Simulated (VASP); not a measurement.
# Cr in VASP: a series of runs, part 2 of 2

VASP 6.6.1. The steps go on from the part before.

### 3 Single point, PBEsol

This run uses another cell than the first one: it holds 4 atoms, not 2.

The input, INCAR:

```
SYSTEM = Cr
  ALGO = Normal
  EDIFF = 1E-7
  ENCUT = 520
  GGA = PS
  ISIF = 2
  ISMEAR = 0
  LASPH = .TRUE.
  LCHARG = .FALSE.
  LREAL = .FALSE.
  LWAVE = .FALSE.
  NBANDS = 32
  NELM = 60
  PREC = Accurate
  SIGMA = 0.1
```

The input, KPOINTS:

```
k-points
0
G
  6 6 4
  0 0 0
```

The input, POSCAR:

```
Cr
1.0
    1.9713399451     -4.3032436092      0.0000000000
    1.9713399451      4.3032436092      0.0000000000
    0.0000000000      0.0000000000      2.7365159705
Cr
4
Direct
    0.1317563499      0.8682436501      0.0000412641
    0.6317563499      0.3682436501      0.4999587359
    0.8682436501      0.1317563499      0.9999587359
    0.3682436501      0.6317563499      0.5000412641
```

Potentials or basis: VASP PAW PBE potentials, release 64 (Cr_pv).

The run is started by

```bash
cat potpaw_PBE.64/Cr_pv/POTCAR > POTCAR
mpirun -np 1 vasp_std > vasp.out
```

Run time: 22 s. Hardware: 1 thread of Intel Xeon 6975P-C (Granite Rapids), shared host; peak memory 0.18 GiB.

Results (log left out):

| Item | Value |
| --- | --- |
| Free energy | -38.9503 eV |
| Pressure | -0.2 GPa |
| Largest force | 0.014 eV/Å |
| Band gap on the k mesh | zero (band 24 reaches 11.47 eV, above the bottom of band 25 at 10.54 eV) |

Forces in eV/Å, atoms in the order of the input:
```
Cr   0.000 -0.014  0.000
Cr   0.000 -0.014  0.000
Cr   0.000  0.014  0.000
Cr   0.000  0.014  0.000
```

Stress tensor (GPa, compression positive):
```
-0.32  0.00  0.00
 0.00 -0.08  0.00
 0.00  0.00 -0.32
```

Levels at points of the mesh, in eV from the Fermi level:
| k point | band 21 | band 22 | band 23 | band 24 | band 25 | band 26 | band 27 | band 28 |
| --- | --- | --- | --- | --- | --- | --- | --- | --- |
| (0.00, 0.00, 0.00) | -1.76 | -1.45 | -0.20 | 0.17 | 0.87 | 0.89 | 1.18 | 1.26 |
| (0.50, 0.00, 0.00) | -0.69 | -0.69 | -0.66 | -0.66 | 0.07 | 0.07 | 0.39 | 0.39 |
| (0.50, 0.50, 0.00) | -0.78 | -0.46 | -0.40 | -0.17 | 0.27 | 1.04 | 1.07 | 1.19 |
| (0.00, 0.00, 0.50) | -1.41 | -1.41 | -0.48 | -0.48 | 0.63 | 0.63 | 0.72 | 0.72 |
| (0.50, 0.00, 0.50) | -0.32 | -0.32 | 0.19 | 0.19 | 0.77 | 0.77 | 1.85 | 1.85 |
| (0.50, 0.50, 0.50) | -1.60 | -1.60 | -0.50 | -0.50 | -0.02 | -0.02 | 0.85 | 0.85 |

Caveat: the k points lie up to 0.57 Å⁻¹ apart; the PAW data sets were made with another functional, which shifts forces and pressure a little; the run has no spin polarisation. Spin polarisation is off, so any magnetic state and its effect on volume and gap are missing.

### 4 Relaxation of cell and atoms, PBEsol

The input, INCAR:

```
SYSTEM = Cr
ALGO = Normal
EDIFF = 1E-6
EDIFFG = -0.04
ENCUT = 600
GGA = PS
IBRION = 2
ISIF = 3
ISMEAR = 0
LASPH = .True.
LCHARG = .False.
LREAL = .False.
LWAVE = .False.
NELM = 100
NSW = 90
PREC = Accurate
SIGMA = 0.1
```

The input, KPOINTS:

```
k-points
0
Gamma
  8 8 8
  0 0 0
```

The input, POSCAR:

```
Cr
1.0
    0.0000000000      1.9713399451      4.3032436092
    1.3682579853      0.0000000000      4.3032436092
    1.3682579853      1.9713399451      0.0000000000
Cr
2
Direct
    0.1317563499      0.1317563499      0.8682436501
    0.8682436501      0.8682436501      0.1317563499
```

Potentials or basis: VASP PAW PBE potentials, release 64 (Cr_pv).

The run is started by

```bash
cat potpaw_PBE.64/Cr_pv/POTCAR > POTCAR
mpirun -np 1 vasp_std > vasp.out
```

OUTCAR:

```text
SYSTEM = Cr
   EDIFF = 1E-6
   EDIFFG = -0.04
   ENCUT = 600
   GGA = PS
   IBRION = 2
   ISIF = 3
   ISMEAR = 0
   LASPH = .True.
   LREAL = .False.
   NELM = 100
   NSW = 90
   PREC = Accurate

 ion  position               nearest neighbor table
   1  0.132  0.132  0.868-   2 2.27   2 2.45   2 2.45   2 2.83   2 2.83
   2  0.868  0.868  0.132-   1 2.27   1 2.45   1 2.45   1 2.83   1 2.83

  LATTYP: Found a face centered orthorhombic cell.
[... 698 lines left out ...]

  FORCE on cell =-STRESS in cart. coord.  units (eV):
  Direction    XX          YY          ZZ          XY          YZ          ZX
  --------------------------------------------------------------------------------------
  -------------------------------------------------------------------------------------
  Total        0.0661239      0.0612187      0.0693176      0.0000000      0.0000000      0.0000000
  in kB        4.5803360      4.2405566      4.8015602      0.0000000      0.0000000      0.0000000
  external PRESSURE =       4.5408176 kB  Pullay stress =       0.0000000 kB

 VOLUME and BASIS-vectors are now :
 -----------------------------------------------------------------------------
  energy-cutoff  :      600.00
  volume of cell :       23.13
      direct lattice vectors                 reciprocal lattice vectors
    -0.000000000  1.966620321  4.283251017    -0.364184979  0.254243279  0.116733761
     1.372928673  0.000000000  4.283251017     0.364184979 -0.254243279  0.116733761
     1.372928673  1.966620321  0.000000000     0.364184979  0.254243279 -0.116733761

 POSITION                                       TOTAL-FORCE (eV/Angst)
 -----------------------------------------------------------------------------------
      1.37293      1.96662      1.12889         0.000000      0.000000     -0.007402
      1.37293      1.96662      7.43762         0.000000      0.000000      0.007402
 -----------------------------------------------------------------------------------
    total drift:                               -0.000000     -0.000000     -0.000000

  FREE ENERGIE OF THE ION-ELECTRON SYSTEM (eV)
  ---------------------------------------------------
  free  energy   TOTEN  =       -19.4769239996 eV

  energy  without entropy=      -19.4666802433  energy(sigma->0) =      -19.47180212

 reached required accuracy - stopping structural energy minimisation
```

OSZICAR:

```text
N       E                     dE             d eps       ncg     rms          rms(c)
DAV:   1     0.244529453274E+03    0.24453E+03   -0.16147E+04  3040   0.208E+03
DAV:   2    -0.140499766030E+02   -0.25858E+03   -0.25702E+03  3152   0.526E+02
DAV:   3    -0.223605881832E+02   -0.83106E+01   -0.82331E+01  3976   0.107E+02
[... 13 lines left out ...]
DAV:   2    -0.194788035242E+02    0.10695E-01   -0.38692E-02  3256   0.256E+00    0.315E-01
DAV:   3    -0.194771037539E+02    0.16998E-02   -0.31293E-03  4168   0.473E-01    0.105E-01
DAV:   4    -0.194769299069E+02    0.17385E-03   -0.60735E-04  4888   0.186E-01    0.465E-02
DAV:   5    -0.194769245463E+02    0.53606E-05   -0.35058E-05  3720   0.830E-02    0.169E-02
DAV:   6    -0.194769239996E+02    0.54668E-06   -0.71581E-06  3776   0.320E-02
   2 F= -.19476924E+02 E0= -.19471802E+02  d E =-.671182E-03
```

Run time: 32 s. Hardware: 1 thread of Intel Xeon 6975P-C (Granite Rapids), shared host; peak memory 0.19 GiB.

What came out:

| Quantity | Value |
| --- | --- |
| Free energy | -19.4769 eV |
| Relaxed volume | 11.56 Å³/atom |
| Relaxed cell | a = 4.713 Å, b = 4.498 Å, c = 2.398 Å, α = 79.94°, β = 69.99°, γ = 30.07° |
| Space group after relaxing (to 0.05 Å) | Fmmm (No. 69) |
| Energy gained by relaxing | 0.3 meV/atom |
| Ionic steps | 2 |
| Pressure after relaxing | 0.5 GPa |
| Largest force after relaxing | 0.007 eV/Å |
| Band gap on the k mesh | zero (band 12 reaches 11.54 eV, above the bottom of band 13 at 10.46 eV) |

Forces on the atoms (eV/Å):
```
Cr   0.000  0.000 -0.007
Cr   0.000  0.000  0.007
```

The path:
```csv
step,energy change (eV),largest force (eV/Å),pressure (GPa),volume (Å³)
1,0.0000,0.0041,-0.35,23.21
2,-0.0007,0.0074,0.45,23.13
```

Final structure:
```yaml
crystal:
  lattice:
    - [0.00000, 1.96662, 4.28325]
    - [1.37293, 0.00000, 4.28325]
    - [1.37293, 1.96662, 0.00000]
  atoms:
    - { symbol: Cr, position: [0.13178, 0.13178, 0.86822] }
    - { symbol: Cr, position: [0.86822, 0.86822, 0.13178] }
```

Caveat: the k points lie up to 0.36 Å⁻¹ apart in the final cell; the PAW data sets were made with another functional, which shifts forces and pressure a little; the run has no spin polarisation. Spin polarisation is off, so any magnetic state and its effect on volume and gap are missing.

### 5 Summary

```tsv
task	cell	k mesh	cutoff (eV)	gap on the mesh (eV)	pressure (GPa)	largest force (eV/Å)
single point	a = 4.722, b = 4.507, c = 2.401 Å, angles 79.9, 70.0, 30.0°, 2 atoms	8 × 8 × 8	520	none	-0.4	-
single point	a = 4.733, b = 4.733, c = 2.737 Å, angles 90.0, 90.0, 130.8°, 4 atoms	6 × 6 × 4	520	none	-0.2	0.01
relaxation of cell and atoms	relaxed from a = 4.733, b = 4.516, c = 2.400 Å, angles 80.1, 70.0, 30.0°, 2 atoms	8 × 8 × 8	600	none	0.5	0.01
```

Alike in all rows: level PBEsol; potentials or basis VASP PAW PBE potentials, release 64 (Cr_pv); no spin polarisation; smearing gaussian 0.1 eV.

Caveats: all runs use coarse meshes; the PAW data sets were made with another functional, which shifts forces and pressure a little; the run has no spin polarisation.

Total energies depend on the potentials used, so only differences within one code and one set of settings carry meaning.
